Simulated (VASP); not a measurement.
# C (P2_1) in VASP: notebook

The runs below take C through single point, with PBE.

Program: VASP 6.6.1. These are calculated values, not measurements. Logs are shortened: lines on timing, memory, paths and dates and some standing lists are left out, and cuts for length are marked.

## (1) The cell of the first run

Symmetry: P2_1, No. 4, monoclinic system. The conventional cell has a = 2.518 Å, b = 8.305 Å, c = 2.518 Å, α = 90.00°, β = 120.00°, γ = 90.00°. Within 2.0 Å of C (site symmetry 1) lie 4 C at 1.54 to 1.55 Å. C (site symmetry 1) has 4 C at 1.54 to 1.55 Å within 2.1 Å. C (site symmetry 1) has 4 C at 1.54 to 1.57 Å within 2.0 Å. C (site symmetry 1) has 4 C at 1.54 to 1.57 Å within 2.1 Å.

## (2) Single point, PBE (atoms displaced along several vibrational modes)

The input, INCAR:

```
PREC     = Accurate       # precision mode
ENCUT    = 520            # plane-wave cutoff, eV
EDIFF    = 1E-7           # SCF threshold, eV
ISMEAR   = 0              # smearing method
SIGMA    = 0.05           # smearing width, eV
LREAL    = False          # projectors in reciprocal space
LASPH    = True           # aspherical terms in the spheres
NELM     = 60             # most SCF steps
ALGO     = Normal         # electronic algorithm
ISIF     = 2              # what is computed and relaxed
LWAVE    = False          # write WAVECAR
LCHARG   = False          # write CHGCAR
GGA      = PE             # functional
NBANDS   = 26             # bands
```

The input, KPOINTS:

```
Automatic mesh
0
Gamma
  12 12 4
```

The input, POSCAR:

```
C
1.0
    2.5180642186      0.0000000000      0.0000000000
   -1.2590321093      2.1807075817      0.0000000000
    0.0000000000      0.0000000000      8.3046919353
C
8
Direct
   -0.0237462277     -0.0106387487      0.0929732494
    0.0237462277      0.0106387487      0.5929732494
    0.0237462277      0.0106387487      0.4070267506
   -0.0237462277     -0.0106387487      0.9070267506
    0.3138882645      0.6579549166      0.1555299995
    0.6861117355      0.3420450834      0.6555299995
    0.3527784022      0.6753784168      0.3444700005
    0.6472215978      0.3246215832      0.8444700005
```

Potentials or basis: VASP PAW PBE potentials, release 64 (C).

Started as:

```console
$ cat potpaw_PBE.64/C/POTCAR > POTCAR
$ mpirun -np 1 vasp_std > vasp.out
```

OUTCAR:

```text
PREC = Accurate
   ENCUT = 520
   EDIFF = 1E-7
   ISMEAR = 0
   LREAL = False
   LASPH = True
   NELM = 60
   ISIF = 2
   GGA = PE

 ion  position               nearest neighbor table
   1  0.976  0.989  0.093-   5 1.54   4 1.54   5 1.55   5 1.55
   2  0.024  0.011  0.593-   6 1.54   3 1.54   6 1.55   6 1.55
   3  0.024  0.011  0.407-   7 1.54   7 1.54   2 1.54   7 1.55
   4  0.976  0.989  0.907-   8 1.54   8 1.54   1 1.54   8 1.55
   5  0.314  0.658  0.156-   1 1.54   1 1.55   1 1.55   7 1.57
   6  0.686  0.342  0.656-   2 1.54   2 1.55   2 1.55   8 1.57
   7  0.353  0.675  0.344-   3 1.54   3 1.54   3 1.55   5 1.57
   8  0.647  0.325  0.844-   4 1.54   4 1.54   4 1.55   6 1.57

  LATTYP: Found a hexagonal cell.
 ALAT       =     2.5180642186
 C/A-ratio  =     3.2980461237

  Lattice vectors:

 A1 = (   2.5180642186,   0.0000000000,   0.0000000000)
 A2 = (  -1.2590321093,   2.1807075817,   0.0000000000)
 A3 = (   0.0000000000,   0.0000000000,   8.3046919353)

Analysis of symmetry for initial positions (statically):
=====================================================================
 Subroutine PRICEL returns:
 Original cell was already a primitive cell.

 Routine SETGRP: Setting up the symmetry group for a
 hexagonal supercell.

 Subroutine GETGRP returns: Found  2 space group operations
 (whereof  1 operations were pure point group operations)
 out of a pool of 24 trial point group operations.

The static configuration has the point symmetry C_1 .
 The point group associated with its full space group is C_2 .

Analysis of symmetry for dynamics (positions and initial velocities):
=====================================================================
 Subroutine PRICEL returns:
 Original cell was already a primitive cell.

 Routine SETGRP: Setting up the symmetry group for a
 hexagonal supercell.

 Subroutine GETGRP returns: Found  2 space group operations
 (whereof  1 operations were pure point group operations)
 out of a pool of 24 trial point group operations.

The dynamic configuration has the point symmetry C_1 .
 The point group associated with its full space group is C_2 .

 Subroutine INISYM returns: Found  2 space group operations
 (whereof  1 operations are pure point group operations),
 and found     1 'primitive' translations
[... 107 lines left out ...]
   EDIFF  = 0.1E-06   stopping-criterion for ELM
   LREAL  =      F    real-space projection
   EDIFFG = 0.1E-05   stopping-criterion for IOM
   NSW    =      0    number of steps for IOM
   IBRION =     -1    ionic relax: 0-MD 1-quasi-New 2-CG
   NFREE  =      0    steps in history (QN), initial steepest desc. (CG)
   ISIF   =      2    stress and relaxation
   ISYM   =      2    0-nonsym 1-usesym 2-fastsym
   POTIM  = 0.5000    time-step for ionic-motion
   TEBEG  =    0.0;   TEEND  =   0.0 temperature during run
   PSTRESS=    0.0 pullay stress
   NELECT =      32.0000    total number of electrons
   NUPDOWN=      -1.0000    fix difference up-down
   EMIN   =  10.00;   EMAX   =-10.00  energy-range for DOS
   EFERMI =   0.00;   METHOD = LEGACY
   ISMEAR =     0;   SIGMA  =   0.05  broadening in eV -4-tet -1-fermi 0-gaus
   EFERMI_NEDOS =   21; number of points for ismear=-14 and -15
   IALGO  =     38    algorithm
   IMIX   =      4    mixing-type and parameters
     AMIX     =   0.40;   BMIX     =  1.00
     AMIX_MAG =   1.60;   BMIX_MAG =  1.00
  volume/ion in A,a.u.               =       5.70        38.47
  Fermi-wavevector in a.u.,A,eV,Ry     =   1.454774  2.749124 28.794932  2.116368
  Thomas-Fermi vector in A             =   2.571886
   LORBIT       =      0    0 simple, 1 ext, 2 COOP (PROOUT), +10 PAW based schemes
   GGA     = PE    functional components
   LHFCALC =     F    Hartree Fock is set to
   AEXX    =    0.0000 exact exchange contribution
   IVDW    =     0    specifies the selected vdW correction
   LEPSILON=     F    determine dielectric tensor
   LRPA    =     F    only Hartree local field effects (RPA)
 non-spin polarized calculation
 Gauss-broadening in eV      SIGMA  =   0.05
  energy-cutoff  :      520.00
  volume of cell :       45.60
 maximum number of plane-waves:      1243
   NGX =  9   NGY =  9   NGZ = 31

 number of electron      31.9999997 magnetization

 Free energy of the ion-electron system (eV)
  ---------------------------------------------------
  ext. energy  EPLUGINS =         0.00000000
  ---------------------------------------------------
  free energy    TOTEN  =       -72.60965928 eV

  energy without entropy =      -72.60965928  energy(sigma->0) =      -72.60965928

 E-fermi :  10.0747     XC(G=0): -13.2253

 val. band max:        9.7828011604   @ k =   0.0000   0.0000   0.0000
 cond. band min:      14.3084978170   @ k =   0.4167  -0.0000   0.0000
 fundamental gap:      4.5256966566
 Fermi energy:        10.0747450137

 k-point     1 :       0.0000    0.0000    0.0000
  band No.  band energies     occupation
      1     -11.7660      2.00000
      2     -10.1299      2.00000
      3     -10.0241      2.00000
      4      -6.1244      2.00000
      5      -3.6643      2.00000
      6       2.9632      2.00000
[... 685 lines left out ...]
     25      19.6976      0.00000
     26      20.6364      0.00000

 [... further k-points ...]

------------------------ aborting loop because EDIFF is reached ----------------------------------------

  FORCE on cell =-STRESS in cart. coord.  units (eV):
  Direction    XX          YY          ZZ          XY          YZ          ZX
  --------------------------------------------------------------------------------------
  -------------------------------------------------------------------------------------
  Total        0.1484053      0.2078271      0.2045182     -0.0396701      0.0000000      0.0000000
  in kB        5.2140153      7.3017167      7.1854644     -1.3937546      0.0000000      0.0000000
  external PRESSURE =       6.5670655 kB  Pullay stress =       0.0000000 kB

 VOLUME and BASIS-vectors are now :
 -----------------------------------------------------------------------------
  energy-cutoff  :      520.00
  volume of cell :       45.60
      direct lattice vectors                 reciprocal lattice vectors
     2.518064219  0.000000000  0.000000000     0.397130459  0.229283378  0.000000000
    -1.259032109  2.180707582  0.000000000     0.000000000  0.458566755  0.000000000
     0.000000000  0.000000000  8.304691935     0.000000000  0.000000000  0.120413859

 POSITION                                       TOTAL-FORCE (eV/Angst)
 -----------------------------------------------------------------------------------
      1.21263      2.15751      0.77211         0.320382      0.161793     -0.001054
      0.04640      0.02320      4.92446        -0.320382     -0.161793     -0.001054
      0.04640      0.02320      3.38023        -0.307321     -0.151998      0.000768
      1.21263      2.15751      7.53258         0.307321      0.151998      0.000768
     -0.03800      1.43481      1.29163         0.242787      0.119204      0.010158
      1.29703      0.74590      5.44397        -0.242787     -0.119204      0.010158
      0.03800      1.47280      2.86072        -0.260168     -0.132297     -0.009872
      1.22104      0.70790      7.01306         0.260168      0.132297     -0.009872
 -----------------------------------------------------------------------------------
    total drift:                                0.000000      0.000000      0.000074

  FREE ENERGIE OF THE ION-ELECTRON SYSTEM (eV)
  ---------------------------------------------------
  free  energy   TOTEN  =       -72.6096592830 eV

  energy  without entropy=      -72.6096592830  energy(sigma->0) =      -72.60965928
```

stdout:

```text
POSCAR found type information on POSCAR C
 POSCAR found :  1 types and       8 ions
 scaLAPACK will be used
 LDA part: xc-table for (Slater+PW92), standard interpolation
 POSCAR, INCAR and KPOINTS ok, starting setup
 FFT: planning ... GRIDC
 FFT: planning ... GRID_SOFT
 FFT: planning ... GRID
 WAVECAR not read
 entering main loop
```

Run time: 92 s. Hardware: 1 thread of Intel Xeon 6975P-C (Granite Rapids), shared host; peak memory 0.28 GiB.

What came out:

```yaml
Free_energy: -72.6097 eV
Pressure: 0.7 GPa
Largest_force: 0.359 eV/Å
Band_gap_on_the_k_mesh: 4.53 eV (least direct gap 5.30 eV)
```

Forces on the atoms (eV/Å):
```
C    0.320  0.162 -0.001
C   -0.320 -0.162 -0.001
C   -0.307 -0.152  0.001
C    0.307  0.152  0.001
C    0.243  0.119  0.010
C   -0.243 -0.119  0.010
C   -0.260 -0.132 -0.010
C    0.260  0.132 -0.010
```

Caveat: the cell differs from its parent crystal (atoms displaced along several vibrational modes). A k mesh can miss the band edges.

## (3) Single point, PBE (atoms displaced along several vibrational modes)

The input, INCAR:

```
PREC     = Accurate       # precision mode
ENCUT    = 520            # plane-wave cutoff, eV
EDIFF    = 1E-6           # SCF threshold, eV
ISMEAR   = 0              # smearing method
SIGMA    = 0.05           # smearing width, eV
LREAL    = F              # projectors in reciprocal space
LASPH    = T              # aspherical terms in the spheres
NELM     = 100            # most SCF steps
ALGO     = Normal         # electronic algorithm
ISIF     = 2              # what is computed and relaxed
LWAVE    = F              # write WAVECAR
LCHARG   = T              # write CHGCAR
GGA      = PE             # functional
LELF     = T              # ELF
LVHAR    = T            
NBANDS   = 26             # bands
```

The input, KPOINTS:

```
regular mesh
0
Gamma
  12 12 4
```

The input, POSCAR:

```
C
1.0
    2.5180642186      0.0000000000      0.0000000000
   -1.2590321093      2.1807075817      0.0000000000
    0.0000000000      0.0000000000      8.3046919353
C
8
Direct
   -0.0198521754     -0.0212774974      0.0929732494
    0.0198521754      0.0212774974      0.5929732494
    0.0198521754      0.0212774974      0.4070267506
   -0.0198521754     -0.0212774974      0.9070267506
    0.3170769863      0.6492431665      0.1555299995
    0.6829230137      0.3507568335      0.6555299995
    0.3495896803      0.6840901669      0.3444700005
    0.6504103197      0.3159098331      0.8444700005
```

Potentials or basis: VASP PAW PBE potentials, release 64 (C).

Started as:

```console
$ cat potpaw_PBE.64/C/POTCAR > POTCAR
$ mpirun -np 1 vasp_std > vasp.out
```

It took 88 s on 1 thread of Intel Xeon 6975P-C (Granite Rapids), shared host; peak memory 0.28 GiB.

Results (log left out):

* Free energy: -72.6097 eV
* Pressure: 0.7 GPa
* Largest force: 0.353 eV/Å
* Band gap on the k mesh: 4.53 eV (least direct gap 5.30 eV)

Forces on the atoms (eV/Å):
```
C    0.164  0.309 -0.001
C   -0.164 -0.309 -0.001
C   -0.150 -0.319  0.001
C    0.150  0.319  0.001
C    0.117  0.258  0.010
C   -0.117 -0.258  0.010
C   -0.135 -0.245 -0.010
C    0.135  0.245 -0.010
```

Stress tensor (GPa, compression positive):
```
 0.73 -0.14  0.00
-0.14  0.52  0.00
 0.00  0.00  0.72
```

Levels at points of the mesh, in eV from the valence-band top:
```tsv
k point	band 13	band 14	band 15	band 16	band 17	band 18	band 19	band 20
(0.00, 0.00, 0.00)	-1.64	-0.19	-0.02	0.00	5.30	5.30	5.45	7.10
(0.50, 0.00, 0.00)	-4.89	-4.62	-3.63	-2.95	4.61	5.49	5.99	6.08
(0.00, 0.50, 0.00)	-4.89	-4.62	-3.63	-2.95	4.61	5.48	5.98	6.09
(0.50, 0.50, 0.00)	-4.88	-4.65	-3.62	-2.96	4.63	5.58	5.99	6.02
(0.00, 0.00, 0.50)	-0.65	-0.65	-0.64	-0.64	6.06	6.06	6.06	6.06
(0.50, 0.00, 0.50)	-4.68	-4.68	-3.64	-3.64	4.94	4.94	6.89	6.89
(0.00, 0.50, 0.50)	-4.68	-4.68	-3.64	-3.64	4.94	4.94	6.88	6.88
(0.50, 0.50, 0.50)	-4.70	-4.70	-3.64	-3.64	4.97	4.97	6.98	6.98
```

Caveat: the cell differs from its parent crystal (atoms displaced along several vibrational modes).
